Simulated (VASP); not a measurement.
# BP in VASP: a series of runs

The runs below take BP through single point, with PBE.

Everything below comes from runs of VASP 6.6.1. Logs are shortened: lines on timing, memory, paths and dates and some standing lists are left out, and cuts for length are marked.

## Step 1: The cell of the first run

The cell holds a slab with vacuum, 2 atoms: a = 3.407 Å, b = 3.407 Å, c = 28.000 Å, α = 90.00°, β = 90.00°, γ = 120.00°.

## Step 2: Single point, PBE

INCAR

```
SYSTEM = BP
  PREC = Accurate
  ENCUT = 420
  EDIFF = 1E-6
  ISMEAR = 0
  SIGMA = 0.02
  LREAL = .FALSE.
  LASPH = .TRUE.
  NELM = 120
  ALGO = Normal
  ISIF = 2
  LWAVE = .FALSE.
  LCHARG = .TRUE.
  LDIPOL = .TRUE.
  IDIPOL = 3
  DIPOL = 0.5 0.5 0.500
  GGA = PE
  LELF = .TRUE.
  LVHAR = .TRUE.
  LVACPOTAV = .TRUE.
  NBANDS = 11
  GGA_COMPAT = .FALSE.
  NELMDL = -8
```

KPOINTS

```
Automatic mesh
0
G
  12 12 1
  0 0 0
```

POSCAR

```
BP
1.0
    3.4070000000      0.0000000000      0.0000000000
   -1.7035000000      2.9505485507      0.0000000000
    0.0000000000      0.0000000000     28.0000000000
B P
1 1
Direct
    0.3333333333      0.6666666667      0.5153035714
    0.6666666667      0.3333333333      0.4846964286
```

Potentials or basis: VASP PAW PBE potentials, release 64 (B, P).

Command:

```bash
> cat potpaw_PBE.64/B/POTCAR potpaw_PBE.64/P/POTCAR > POTCAR
> mpirun -np 1 vasp_std > vasp.out
```

OUTCAR:

```text
SYSTEM = BP
   PREC = Accurate
   ENCUT = 420
   EDIFF = 1E-6
   ISMEAR = 0
   LREAL = .FALSE.
   LASPH = .TRUE.
   NELM = 120
   ISIF = 2
   GGA = PE
   NELMDL = -8

 ion  position               nearest neighbor table
   1  0.333  0.667  0.515-   2 2.15   2 2.15   2 2.15
   2  0.667  0.333  0.485-   1 2.15   1 2.15   1 2.15

  LATTYP: Found a hexagonal cell.
 ALAT       =     3.4070000000
 C/A-ratio  =     8.2183739360

  Lattice vectors:

 A1 = (   3.4070000000,   0.0000000000,   0.0000000000)
 A2 = (  -1.7035000000,   2.9505485507,   0.0000000000)
 A3 = (   0.0000000000,   0.0000000000,  28.0000000000)

Analysis of symmetry for initial positions (statically):
=====================================================================
 Subroutine PRICEL returns:
 Original cell was already a primitive cell.

 Routine SETGRP: Setting up the symmetry group for a
 hexagonal supercell.

 Subroutine GETGRP returns: Found  6 space group operations
 (whereof  6 operations were pure point group operations)
 out of a pool of 24 trial point group operations.

The static configuration has the point symmetry C_3v.

Analysis of symmetry for dynamics (positions and initial velocities):
=====================================================================
 Subroutine PRICEL returns:
 Original cell was already a primitive cell.

 Routine SETGRP: Setting up the symmetry group for a
 hexagonal supercell.

 Subroutine GETGRP returns: Found  6 space group operations
 (whereof  6 operations were pure point group operations)
 out of a pool of 24 trial point group operations.

The dynamic configuration has the point symmetry C_3v.

 Subroutine INISYM returns: Found  6 space group operations
 (whereof  6 operations are pure point group operations),
 and found     1 'primitive' translations

----------------------------------------------------------------------------------------

                                     Primitive cell

  volume of cell :     281.4705

  direct lattice vectors                    reciprocal lattice vectors
     3.407000000  0.000000000  0.000000000     0.293513355  0.169460014  0.000000000
    -1.703500000  2.950548551  0.000000000     0.000000000  0.338920029  0.000000000
     0.000000000  0.000000000 28.000000000     0.000000000  0.000000000  0.035714286

  length of vectors
     3.407000000  3.407000000 28.000000000     0.338920029  0.338920029  0.035714286

  position of ions in fractional coordinates (direct lattice)
     0.333333333  0.666666667  0.515303571
     0.666666667  0.333333333  0.484696429

  ion indices of the primitive-cell ions
   primitive index   ion index
                 1           1
                 2           2

----------------------------------------------------------------------------------------

 KPOINTS: Automatic mesh

Automatic generation of k-mesh.
 Grid dimensions read from file:
 generate k-points for:   12   12    1

 Generating k-lattice:

  Cartesian coordinates                     Fractional coordinates (reciprocal lattice)
     0.024459446  0.014121668  0.000000000     0.083333333 -0.000000000  0.000000000
     0.000000000  0.028243336  0.000000000     0.000000000  0.083333333  0.000000000
     0.000000000  0.000000000  0.035714286     0.000000000  0.000000000  1.000000000

  Length of vectors
     0.028243336  0.028243336  0.035714286

  Shift w.r.t. Gamma in fractional coordinates (k-lattice)
     0.000000000  0.000000000  0.000000000

 Subroutine IBZKPT returns following result:
 ===========================================

 Found     19 irreducible k-points:

 Following reciprocal coordinates:
            Coordinates               Weight
  0.000000  0.000000  0.000000      1.000000
  0.083333 -0.000000  0.000000      6.000000
  0.166667 -0.000000  0.000000      6.000000
  0.250000 -0.000000  0.000000      6.000000
  0.333333 -0.000000  0.000000      6.000000
  0.416667 -0.000000  0.000000      6.000000
[... 11 lines left out ...]
  0.333333  0.250000  0.000000     12.000000
  0.333333  0.333333  0.000000      2.000000
   k-points           NKPTS =     19   k-points in BZ     NKDIM =     19   number of bands    NBANDS=     11
   number of dos      NEDOS =    301   number of ions     NIONS =      2
   total plane-waves  NPLWV = 110592
   dimension x,y,z NGX =    24 NGY =   24 NGZ =  192
   dimension x,y,z NGXF=    48 NGYF=   48 NGZF=  384
   ions per type =               1   1
   NGX,Y,Z   is equivalent  to a cutoff of  11.71, 11.71, 11.40 a.u.
   NGXF,Y,Z  is equivalent  to a cutoff of  23.42, 23.42, 22.80 a.u.
 SYSTEM =  BP
   PREC   = accura    normal or accurate (medium, high low for compatibility)
   ISTART =      0    job   : 0-new  1-cont  2-samecut
   ICHARG =      2    charge: 1-file 2-atom 10-const
   ISPIN  =      1    spin polarized calculation?
   LNONCOLLINEAR =      F non collinear calculations
   LSORBIT =      F    spin-orbit coupling
   LASPH  =      T    aspherical Exc in radial PAW
   ENCUT  =  420.0 eV  30.87 Ry    5.56 a.u.   5.69  5.69 46.79*2*pi/ulx,y,z
   NELM   =    120;   NELMIN=  2; NELMDL= -8     # of ELM steps
   EDIFF  = 0.1E-05   stopping-criterion for ELM
   LREAL  =      F    real-space projection
   EDIFFG = 0.1E-04   stopping-criterion for IOM
   NSW    =      0    number of steps for IOM
   IBRION =     -1    ionic relax: 0-MD 1-quasi-New 2-CG
   NFREE  =      0    steps in history (QN), initial steepest desc. (CG)
   ISIF   =      2    stress and relaxation
   ISYM   =      2    0-nonsym 1-usesym 2-fastsym
   POTIM  = 0.5000    time-step for ionic-motion
   TEBEG  =    0.0;   TEEND  =   0.0 temperature during run
   PSTRESS=    0.0 pullay stress
   NELECT =       8.0000    total number of electrons
   NUPDOWN=      -1.0000    fix difference up-down
   EMIN   =  10.00;   EMAX   =-10.00  energy-range for DOS
   EFERMI =   0.00;   METHOD = LEGACY
   ISMEAR =     0;   SIGMA  =   0.02  broadening in eV -4-tet -1-fermi 0-gaus
   EFERMI_NEDOS =   21; number of points for ismear=-14 and -15
   IALGO  =     38    algorithm
   IMIX   =      4    mixing-type and parameters
     AMIX     =   0.40;   BMIX     =  1.00
     AMIX_MAG =   1.60;   BMIX_MAG =  1.00
  volume/ion in A,a.u.               =     140.74       949.73
  Fermi-wavevector in a.u.,A,eV,Ry     =   0.499605  0.944117  3.396091  0.249606
  Thomas-Fermi vector in A             =   1.507188
   LORBIT       =      0    0 simple, 1 ext, 2 COOP (PROOUT), +10 PAW based schemes
   GGA     = PE    functional components
   LHFCALC =     F    Hartree Fock is set to
   AEXX    =    0.0000 exact exchange contribution
   IVDW    =     0    specifies the selected vdW correction
   LEPSILON=     F    determine dielectric tensor
   LRPA    =     F    only Hartree local field effects (RPA)
 non-spin polarized calculation
 Gauss-broadening in eV      SIGMA  =   0.02
  energy-cutoff  :      420.00
  volume of cell :      281.47
 maximum number of plane-waves:      5532
 NGX is ok and might be reduce to    24
   NGX = 11   NGY = 11   NGZ = 93

 dipolmoment           0.000000      0.000000      0.004551 electrons x Angstroem

 number of electron       8.0000000 magnetization

 dipolmoment           0.000000      0.000000     -0.020437 electrons x Angstroem

 Free energy of the ion-electron system (eV)
  ---------------------------------------------------
  ext. energy  EPLUGINS =         0.00000000
  ---------------------------------------------------
  free energy    TOTEN  =       -10.25057491 eV

  energy without entropy =      -10.25057491  energy(sigma->0) =      -10.25057491

 E-fermi :  -3.6238     XC(G=0):  -1.5842

 val. band max:       -3.7212961741   @ k =   0.0000   0.0000   0.0000
 cond. band min:      -3.3941589017   @ k =   0.3333   0.3333   0.0000
 fundamental gap:      0.3271372724
 Fermi energy:        -3.6238015270

 k-point     1 :       0.0000    0.0000    0.0000
  band No.  band energies     occupation
      1     -15.6566      2.00000
      2      -7.7621      2.00000
      3      -3.7213      2.00000
      4      -3.7213      2.00000
      5      -2.2652      0.00000
      6       0.3778      0.00000
      7       0.7259      0.00000
      8       0.8264      0.00000
      9       0.8264      0.00000
     10       0.9750      0.00000
     11       1.2711      0.00000

 k-point     2 :       0.0833   -0.0000    0.0000
  band No.  band energies     occupation
      1     -15.5626      2.00000
      2      -7.6879      2.00000
      3      -4.3688      2.00000
      4      -3.9085      2.00000
      5      -2.2157      0.00000
      6       0.4585      0.00000
      7       0.8274      0.00000
      8       1.0587      0.00000
      9       1.1053      0.00000
     10       1.1938      0.00000
     11       1.4086      0.00000

 k-point     3 :       0.1667   -0.0000    0.0000
  band No.  band energies     occupation
      1     -15.2841      2.00000
      2      -7.5090      2.00000
      3      -5.6400      2.00000
      4      -4.3355      2.00000
      5      -2.1116      0.00000
      6       0.0753      0.00000
      7       1.1802      0.00000
      8       1.4183      0.00000
      9       1.6299      0.00000
     10       1.7547      0.00000
     11       1.9489      0.00000
[... 197 lines left out ...]
 k-point    18 :       0.3333    0.2500    0.0000
  band No.  band energies     occupation
      1     -12.9781      2.00000
      2     -10.1375      2.00000
      3      -7.5449      2.00000
      4      -4.8892      2.00000
      5      -3.2460      0.00000
      6       0.7342      0.00000
      7       2.7953      0.00000
      8       3.3476      0.00000
      9       4.6591      0.00000
     10       5.1252      0.00000
     11       5.3215      0.00000

 k-point    19 :       0.3333    0.3333    0.0000
  band No.  band energies     occupation
      1     -12.7893      2.00000
      2     -10.2409      2.00000
      3      -7.8643      2.00000
      4      -4.6641      2.00000
      5      -3.3942      0.00000
      6       0.5179      0.00000
      7       3.4163      0.00000
      8       3.9136      0.00000
      9       5.0087      0.00000
     10       5.1699      0.00000
     11       5.4320      0.00000

------------------------ aborting loop because EDIFF is reached ----------------------------------------

  FORCE on cell =-STRESS in cart. coord.  units (eV):
  Direction    XX          YY          ZZ          XY          YZ          ZX
  --------------------------------------------------------------------------------------
  -------------------------------------------------------------------------------------
  Total       -4.3449474     -4.3449474     -3.9126865      0.0000000     -0.0000000      0.0000000
  in kB      -24.7321671    -24.7321671    -22.2716658      0.0000000     -0.0000000      0.0000000
  external PRESSURE =     -23.9120000 kB  Pullay stress =       0.0000000 kB

 VOLUME and BASIS-vectors are now :
 -----------------------------------------------------------------------------
  energy-cutoff  :      420.00
  volume of cell :      281.47
      direct lattice vectors                 reciprocal lattice vectors
     3.407000000  0.000000000  0.000000000     0.293513355  0.169460014  0.000000000
    -1.703500000  2.950548551  0.000000000     0.000000000  0.338920029  0.000000000
     0.000000000  0.000000000 28.000000000     0.000000000  0.000000000  0.035714286

 POSITION                                       TOTAL-FORCE (eV/Angst)
 -----------------------------------------------------------------------------------
     -0.00000      1.96703     14.42850        -0.000000      0.000000     -4.561289
      1.70350      0.98352     13.57150         0.000000      0.000000      4.561289
 -----------------------------------------------------------------------------------
    total drift:                                0.000000      0.000000      0.000098

  FREE ENERGIE OF THE ION-ELECTRON SYSTEM (eV)
  ---------------------------------------------------
  free  energy   TOTEN  =       -10.2505749071 eV

  energy  without entropy=      -10.2505749071  energy(sigma->0) =      -10.25057491

 vacuum level on the upper side and lower side of the slab         0.821         1.189
```

Run time: 88 s. Hardware: 1 thread of Intel Xeon 8481C, shared host; peak memory 0.33 GiB.

Results:

```yaml
Free_energy: -10.2506 eV
Largest_force: 4.561 eV/Å
Band_gap_on_the_k_mesh: 0.33 eV (least direct gap 1.27 eV)
```

Forces on the atoms (eV/Å):
```
B    0.000  0.000 -4.561
P    0.000  0.000  4.561
```

Levels at points of the mesh, in eV from the valence-band top:
```
           k point  band 2  band 3  band 4  band 5  band 6  band 7
(0.00, 0.00, 0.00)   -4.04    0.00    0.00    1.46    4.10    4.45
(0.50, 0.00, 0.00)   -6.66   -1.78   -1.64    0.43    3.18    5.65
```

Caveat: semilocal functionals underestimate gaps, and a narrow one can read as zero.

## Step 3: Single point, PBE

This run uses another cell than the first one.

INCAR

```
SYSTEM = BP
ALGO = Normal
DIPOL = 0.5 0.5 0.500
EDIFF = 1E-6
ENCUT = 420
GGA = PE
GGA_COMPAT = .False.
IDIPOL = 3
ISIF = 2
ISMEAR = 0
LASPH = .True.
LCHARG = .False.
LDIPOL = .True.
LREAL = .False.
LWAVE = .False.
NBANDS = 11
NELM = 120
NELMDL = -8
PREC = Accurate
SIGMA = 0.02
```

KPOINTS

```
k-points
0
Gamma
  12 12 1
  0 0 0
```

POSCAR

```
BP
1.0
    3.0350000000      0.0000000000      0.0000000000
   -1.5175000000      2.6283871005      0.0000000000
    0.0000000000      0.0000000000     28.0000000000
B P
1 1
Direct
    0.3333333333      0.6666666667      0.5153035714
    0.6666666667      0.3333333333      0.4846964286
```

Potentials or basis: VASP PAW PBE potentials, release 64 (B, P).

Command:

```bash
> cat potpaw_PBE.64/B/POTCAR potpaw_PBE.64/P/POTCAR > POTCAR
> mpirun -np 1 vasp_std > vasp.out
```

It took 53 s on 1 thread of Intel Xeon 8481C, shared host; peak memory 0.26 GiB.

It converged, with:

```yaml
Free_energy: -10.5551 eV
Largest_force: 3.970 eV/Å
Band_gap_on_the_k_mesh: zero (bands 4 and 5 overlap by 0.55 eV)
```

Forces on the atoms (eV/Å):
```
B    0.000  0.000 -3.970
P    0.000  0.000  3.970
```

Levels at points of the mesh, in eV from the Fermi level:
| k point | band 2 | band 3 | band 4 | band 5 | band 6 | band 7 |
| --- | --- | --- | --- | --- | --- | --- |
| (0.00, 0.00, 0.00) | -5.59 | 0.29 | 0.38 | 0.38 | 3.63 | 3.92 |
| (0.50, 0.00, 0.00) | -8.28 | -2.29 | -2.14 | -0.17 | 3.52 | 5.43 |

## Step 4: Single point, PBE

This run uses another cell than the first one.

INCAR

```
PREC     = Accurate       # precision mode
ENCUT    = 420            # plane-wave cutoff, eV
EDIFF    = 1E-6           # SCF threshold, eV
ISMEAR   = 0              # smearing method
SIGMA    = 0.02           # smearing width, eV
LREAL    = False          # projectors in reciprocal space
LASPH    = True           # aspherical terms in the spheres
NELM     = 120            # most SCF steps
ALGO     = Normal         # electronic algorithm
ISIF     = 2              # what is computed and relaxed
LWAVE    = False          # write WAVECAR
LCHARG   = True           # write CHGCAR
LDIPOL   = True         
IDIPOL   = 3            
DIPOL    = 0.5 0.5 0.500
GGA      = PE             # functional
LELF     = True           # ELF
LVHAR    = True         
LVACPOTAV= True         
NBANDS   = 11             # bands
GGA_COMPAT= False        
NELMDL   = -8
```

KPOINTS

```
Automatic mesh
0
Gamma
  12 12 1
```

POSCAR

```
BP
1.0
    2.9730000000      0.0000000000      0.0000000000
   -1.4865000000      2.5746935255      0.0000000000
    0.0000000000      0.0000000000     28.0000000000
B P
1 1
Direct
    0.3333333333      0.6666666667      0.5051071429
    0.6666666667      0.3333333333      0.4948928571
```

Command:

```bash
> cat potpaw_PBE.64/B/POTCAR potpaw_PBE.64/P/POTCAR > POTCAR
> mpirun -np 1 vasp_std > vasp.out
```

Wall time 40 s (1 thread of Intel Xeon 8481C, shared host); peak memory 0.27 GiB.

It converged, with:

* Free energy: -11.4475 eV
* Largest force: 0.202 eV/Å
* Band gap on the k mesh: 0.86 eV

Forces in eV/Å, atoms in the order of the input:
```
B    0.000  0.000 -0.202
P    0.000  0.000  0.202
```

Levels at points of the mesh, in eV from the valence-band top:
```tsv
k point	band 1	band 2	band 3	band 4	band 5	band 6	band 7	band 8
(0.00, 0.00, 0.00)	-14.71	-5.03	-0.98	-0.98	2.97	4.58	4.81	5.25
(0.50, 0.00, 0.00)	-11.13	-8.94	-3.41	-1.24	1.23	3.86	8.21	8.87
```

## Step 5: The runs side by side

| cell | gap on the mesh (eV) | largest force (eV/Å) |
| --- | --- | --- |
| a = 3.407, b = 3.407, c = 28.000 Å, angles 90.0, 90.0, 120.0°, 2 atoms, atomic positions A | 0.33 | 4.56 |
| a = 3.035, b = 3.035, c = 28.000 Å, angles 90.0, 90.0, 120.0°, 2 atoms, atomic positions A | none | 3.97 |
| a = 2.973, b = 2.973, c = 28.000 Å, angles 90.0, 90.0, 120.0°, 2 atoms, atomic positions B | 0.86 | 0.20 |

Alike in all rows: task single point; level PBE; potentials or basis VASP PAW PBE potentials, release 64 (B, P); no spin polarisation; k mesh 12 × 12 × 1; cutoff (eV) 420; smearing gaussian 0.02 eV.

Caveats: semilocal functionals underestimate gaps, and a narrow one can read as zero (at least some runs).

Absolute energies hang on the potentials; compare differences alone.

The gap in the log of VASP goes by the Fermi energy; the results here count the filled bands.